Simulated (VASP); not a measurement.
# ScInTeSe (P3m1) in VASP: relaxation of cell and atoms with PBE

Aim: the relaxation of cell and atoms of ScInTeSe with PBE.

All numbers are computed with VASP 6.6.1; they aren't measurements. Logs are shortened: lines on timing, memory, paths and dates and some standing lists are left out, and cuts for length are marked.

## (1) The cell of the first run

The structure is trigonal, space group P3m1 (No. 156). The conventional cell has a = 4.079 Å, b = 4.079 Å, c = 8.771 Å, α = 90.00°, β = 90.00°, γ = 120.00°. Sc (site symmetry 3m) has 3 Se at 2.68 Å and 3 Te at 3.02 Å within 3.5 Å. In (site symmetry 3m) has 3 Te at 3.19 Å and 1 Se at 3.46 Å and 6 In at 4.08 Å within 4.2 Å. Te (site symmetry 3m) has 3 Sc at 3.02 Å and 3 In at 3.19 Å and 3 Se at 3.95 Å and 6 Te at 4.08 Å within 4.1 Å. Se (site symmetry 3m) has 3 Sc at 2.68 Å and 1 In at 3.46 Å within 3.5 Å.

The cell was generated, and may not be a known phase.

## (2) Relaxation of cell and atoms, PBE

INCAR

```
SYSTEM = ScInTeSe
  PREC = Accurate
  ENCUT = 600
  EDIFF = 1E-6
  ISMEAR = 0
  SIGMA = 0.02
  LREAL = .False.
  LASPH = .True.
  NELM = 80
  ALGO = Normal
  ISIF = 3
  LWAVE = .False.
  LCHARG = .False.
  GGA = PE
  IBRION = 2
  NSW = 100
  EDIFFG = -0.01
```

KPOINTS

```
Automatic mesh
0
Gamma
  12 12 4
  0 0 0
```

POSCAR

```
ScInTeSe
1.0
    4.0792046578      0.0000000000      0.0000000000
   -2.0396023289      3.5326948609      0.0000000000
    0.0000000000      0.0000000000      8.7713728171
Sc In Te Se
1 1 1 1
Direct
    0.0000000000      0.0000000000      0.0827427771
    0.6666666667      0.3333333333      0.5428135574
    0.3333333333      0.6666666667      0.2975845127
    0.6666666667      0.3333333333      0.9367591927
```

Potentials or basis: VASP PAW PBE potentials, release 64 (Sc_sv, In_d, Te, Se).

On the command line:

```
> cat potpaw_PBE.64/Sc_sv/POTCAR potpaw_PBE.64/In_d/POTCAR potpaw_PBE.64/Te/POTCAR potpaw_PBE.64/Se/POTCAR > POTCAR
> mpirun -np 1 vasp_std > vasp.out
```

OUTCAR:

```text
SYSTEM = ScInTeSe
   PREC = Accurate
   ENCUT = 600
   EDIFF = 1E-6
   ISMEAR = 0
   LREAL = .False.
   LASPH = .True.
   NELM = 80
   ISIF = 3
   GGA = PE
   IBRION = 2
   NSW = 100
   EDIFFG = -0.01

 ion  position               nearest neighbor table
   1  0.000  0.000  0.083-   4 2.68   4 2.68   4 2.68   3 3.02   3 3.02   3 3.02
   2  0.667  0.333  0.543-   3 3.19   3 3.19   3 3.19
   3  0.333  0.667  0.298-   1 3.02   1 3.02   1 3.02   2 3.19   2 3.19   2 3.19
   4  0.667  0.333  0.937-   1 2.68   1 2.68   1 2.68

  LATTYP: Found a hexagonal cell.
 ALAT       =     4.0792046578
 C/A-ratio  =     2.1502654446

  Lattice vectors:

 A1 = (   4.0792046578,   0.0000000000,   0.0000000000)
 A2 = (  -2.0396023289,   3.5326948609,   0.0000000000)
 A3 = (   0.0000000000,   0.0000000000,   8.7713728171)

Analysis of symmetry for initial positions (statically):
=====================================================================
 Subroutine PRICEL returns:
 Original cell was already a primitive cell.

 Routine SETGRP: Setting up the symmetry group for a
 hexagonal supercell.

 Subroutine GETGRP returns: Found  6 space group operations
 (whereof  6 operations were pure point group operations)
 out of a pool of 24 trial point group operations.

The static configuration has the point symmetry C_3v.

Analysis of symmetry for dynamics (positions and initial velocities):
=====================================================================
 Subroutine PRICEL returns:
 Original cell was already a primitive cell.

 Routine SETGRP: Setting up the symmetry group for a
 hexagonal supercell.

 Subroutine GETGRP returns: Found  6 space group operations
 (whereof  6 operations were pure point group operations)
 out of a pool of 24 trial point group operations.

The dynamic configuration has the point symmetry C_3v.

 Subroutine INISYM returns: Found  6 space group operations
 (whereof  6 operations are pure point group operations),
 and found     1 'primitive' translations

----------------------------------------------------------------------------------------

                                     Primitive cell

  volume of cell :     126.4006

  direct lattice vectors                    reciprocal lattice vectors
     4.079204658  0.000000000  0.000000000     0.245145827  0.141535009  0.000000000
    -2.039602329  3.532694861  0.000000000     0.000000000  0.283070019  0.000000000
     0.000000000  0.000000000  8.771372817     0.000000000  0.000000000  0.114007239

  length of vectors
     4.079204658  4.079204658  8.771372817     0.283070019  0.283070019  0.114007239

  position of ions in fractional coordinates (direct lattice)
     0.000000000  0.000000000  0.082742777
     0.666666667  0.333333333  0.542813557
     0.333333333  0.666666667  0.297584513
     0.666666667  0.333333333  0.936759193

  ion indices of the primitive-cell ions
   primitive index   ion index
                 1           1
                 2           2
                 3           3
                 4           4

----------------------------------------------------------------------------------------

 KPOINTS: Automatic mesh

Automatic generation of k-mesh.
 Grid dimensions read from file:
 generate k-points for:   12   12    4

 Generating k-lattice:

  Cartesian coordinates                     Fractional coordinates (reciprocal lattice)
     0.020428819  0.011794584  0.000000000     0.083333333  0.000000000  0.000000000
     0.000000000  0.023589168  0.000000000     0.000000000  0.083333333  0.000000000
     0.000000000  0.000000000  0.028501810     0.000000000  0.000000000  0.250000000

  Length of vectors
     0.023589168  0.023589168  0.028501810

  Shift w.r.t. Gamma in fractional coordinates (k-lattice)
     0.000000000  0.000000000  0.000000000

 Subroutine IBZKPT returns following result:
 ===========================================

 Found     69 irreducible k-points:

 Following reciprocal coordinates:
            Coordinates               Weight
  0.000000  0.000000  0.000000      1.000000
  0.083333  0.000000  0.000000      6.000000
  0.166667 -0.000000  0.000000      6.000000
  0.250000  0.000000  0.000000      6.000000
  0.333333  0.000000  0.000000      6.000000
  0.416667  0.000000  0.000000      6.000000
[... 16 lines left out ...]
  0.166667 -0.000000  0.250000      6.000000
  0.000000  0.166667  0.250000      6.000000
 [... further k-points ...]
   k-points           NKPTS =     69   k-points in BZ     NKDIM =     69   number of bands    NBANDS=     22
   number of dos      NEDOS =    301   number of ions     NIONS =      4
   total plane-waves  NPLWV =  90720
   dimension x,y,z NGX =    36 NGY =   36 NGZ =   70
   dimension x,y,z NGXF=    72 NGYF=   72 NGZF=  140
   ions per type =               1   1   1   1
   NGX,Y,Z   is equivalent  to a cutoff of  14.67, 14.67, 13.27 a.u.
   NGXF,Y,Z  is equivalent  to a cutoff of  29.34, 29.34, 26.53 a.u.
 SYSTEM =  ScInTeSe
   PREC   = accura    normal or accurate (medium, high low for compatibility)
   ISTART =      0    job   : 0-new  1-cont  2-samecut
   ICHARG =      2    charge: 1-file 2-atom 10-const
   ISPIN  =      1    spin polarized calculation?
   LNONCOLLINEAR =      F non collinear calculations
   LSORBIT =      F    spin-orbit coupling
   LASPH  =      T    aspherical Exc in radial PAW
   ENCUT  =  600.0 eV  44.10 Ry    6.64 a.u.   8.15  8.15 17.52*2*pi/ulx,y,z
   NELM   =     80;   NELMIN=  2; NELMDL= -5     # of ELM steps
   EDIFF  = 0.1E-05   stopping-criterion for ELM
   LREAL  =      F    real-space projection
   EDIFFG = -.1E-01   stopping-criterion for IOM
   NSW    =    100    number of steps for IOM
   IBRION =      2    ionic relax: 0-MD 1-quasi-New 2-CG
   NFREE  =      1    steps in history (QN), initial steepest desc. (CG)
   ISIF   =      3    stress and relaxation
   ISYM   =      2    0-nonsym 1-usesym 2-fastsym
   POTIM  = 0.5000    time-step for ionic-motion
   TEBEG  =    0.0;   TEEND  =   0.0 temperature during run
   PSTRESS=    0.0 pullay stress
   NELECT =      36.0000    total number of electrons
   NUPDOWN=      -1.0000    fix difference up-down
   EMIN   =  10.00;   EMAX   =-10.00  energy-range for DOS
   EFERMI =   0.00;   METHOD = LEGACY
   ISMEAR =     0;   SIGMA  =   0.02  broadening in eV -4-tet -1-fermi 0-gaus
   EFERMI_NEDOS =   21; number of points for ismear=-14 and -15
   IALGO  =     38    algorithm
   IMIX   =      4    mixing-type and parameters
     AMIX     =   0.40;   BMIX     =  1.00
     AMIX_MAG =   1.60;   BMIX_MAG =  1.00
  volume/ion in A,a.u.               =      31.60       213.25
  Fermi-wavevector in a.u.,A,eV,Ry     =   1.077108  2.035439 15.784959  1.160162
  Thomas-Fermi vector in A             =   2.213011
   LORBIT       =      0    0 simple, 1 ext, 2 COOP (PROOUT), +10 PAW based schemes
   GGA     = PE    functional components
   LHFCALC =     F    Hartree Fock is set to
   AEXX    =    0.0000 exact exchange contribution
   IVDW    =     0    specifies the selected vdW correction
   LEPSILON=     F    determine dielectric tensor
   LRPA    =     F    only Hartree local field effects (RPA)
 conjugate gradient relaxation of ions
 non-spin polarized calculation
 Gauss-broadening in eV      SIGMA  =   0.02
  energy-cutoff  :      600.00
  volume of cell :      126.40
 maximum number of plane-waves:      4234
 NGX is ok and might be reduce to    36
   NGX = 17   NGY = 17   NGZ = 35

--------------------------------------- Ionic step        1  -------------------------------------------

 number of electron      36.0000000 magnetization

 Free energy of the ion-electron system (eV)
  ---------------------------------------------------
  ext. energy  EPLUGINS =         0.00000000
  ---------------------------------------------------
  free energy    TOTEN  =       -19.31991474 eV

  energy without entropy =      -19.31991474  energy(sigma->0) =      -19.31991474

------------------------ aborting loop because EDIFF is reached ----------------------------------------

  FORCE on cell =-STRESS in cart. coord.  units (eV):
  Direction    XX          YY          ZZ          XY          YZ          ZX
  --------------------------------------------------------------------------------------
  -------------------------------------------------------------------------------------
  Total        0.1038702      0.1038702      0.0746023      0.0000000      0.0000000      0.0000000
  in kB        1.3165952      1.3165952      0.9456130      0.0000000      0.0000000      0.0000000
  external PRESSURE =       1.1929344 kB  Pullay stress =       0.0000000 kB
[... 61 lines left out ...]
  energy  without entropy=      -19.3200680114  energy(sigma->0) =      -19.32006801

--------------------------------------- Ionic step        3  -------------------------------------------

 number of electron      35.9999999 magnetization

 Free energy of the ion-electron system (eV)
  ---------------------------------------------------
  ext. energy  EPLUGINS =         0.00000000
  ---------------------------------------------------
  free energy    TOTEN  =       -19.32007450 eV

  energy without entropy =      -19.32007450  energy(sigma->0) =      -19.32007450

 E-fermi :   4.1272     XC(G=0):  -8.7080

 val. band max:        3.9043140935   @ k =   0.0833   0.0000   0.5000
 cond. band min:       4.4190146922   @ k =   0.5000   0.0000   0.5000
 fundamental gap:      0.5147005987
 Fermi energy:         4.1271907676

 k-point     1 :       0.0000    0.0000    0.0000
  band No.  band energies     occupation
      1     -46.2093      2.00000
      2     -24.8334      2.00000
      3     -24.7981      2.00000
      4     -24.7981      2.00000
      5     -10.6526      2.00000
      6     -10.6526      2.00000
[... 574 lines left out ...]
      6     -10.6396      2.00000
[... 14 lines left out ...]
     21       5.6892      0.00000
     22       6.7122      0.00000

 [... further k-points ...]
[... 5 lines left out ...]
  --------------------------------------------------------------------------------------
  -------------------------------------------------------------------------------------
  Total        0.0019999      0.0019999     -0.0254361      0.0000000     -0.0000000      0.0000000
  in kB        0.0252775      0.0252775     -0.3214980      0.0000000     -0.0000000      0.0000000
  external PRESSURE =      -0.0903143 kB  Pullay stress =       0.0000000 kB
[... 19 lines left out ...]
  FREE ENERGIE OF THE ION-ELECTRON SYSTEM (eV)
  ---------------------------------------------------
  free  energy   TOTEN  =       -19.3200745011 eV

  energy  without entropy=      -19.3200745011  energy(sigma->0) =      -19.32007450

 reached required accuracy - stopping structural energy minimisation
```

It took 15 min on 1 thread of Intel Xeon 8259CL, shared host; peak memory 0.54 GiB.

Results:

```
Free energy                           : -19.3201 eV
Relaxed volume                        : 31.69 Å³/atom
Relaxed cell                          : a = 4.083 Å, b = 4.083 Å, c = 8.778 Å, α = 90.00°, β = 90.00°, γ = 120.00°
Space group after relaxing (to 0.1 Å) : P3m1 (No. 156)
Energy gained by relaxing             : 0.0 meV/atom
Ionic steps                           : 3
Pressure after relaxing               : 0.0 GPa
Largest force after relaxing          : 0.005 eV/Å
Band gap on the k mesh                : 0.51 eV (least direct gap 1.37 eV)
```

Forces in eV/Å, atoms in the order of the input:
```
Sc   0.000  0.000  0.003
In   0.000  0.000 -0.001
Te   0.000  0.000  0.003
Se   0.000  0.000 -0.005
```

The path:
```
step  energy change (eV)  largest force (eV/Å)  pressure (GPa)  volume (Å³)
   1              0.0000                0.0306            0.12       126.40
   2             -0.0002                0.0031           -0.03       126.83
   3             -0.0002                0.0055           -0.01       126.76
```

Final structure:
```cif
data_structure
_symmetry_space_group_name_H-M 'P 1'
_symmetry_Int_Tables_number 1
_cell_length_a 4.0835
_cell_length_b 4.0835
_cell_length_c 8.7780
_cell_angle_alpha 90.000
_cell_angle_beta 90.000
_cell_angle_gamma 120.000
_cell_volume 126.76
loop_
_atom_site_label
_atom_site_type_symbol
_atom_site_fract_x
_atom_site_fract_y
_atom_site_fract_z
_atom_site_occupancy
Sc1 Sc 0.00000 0.00000 0.08280 1
In1 In 0.66667 0.33333 0.54284 1
Te1 Te 0.33333 0.66667 0.29765 1
Se1 Se 0.66667 0.33333 0.93662 1
```

Caveat: semilocal functionals underestimate gaps, and a narrow one can read as zero; spin-orbit coupling is left out, which moves the levels of the heavy elements.
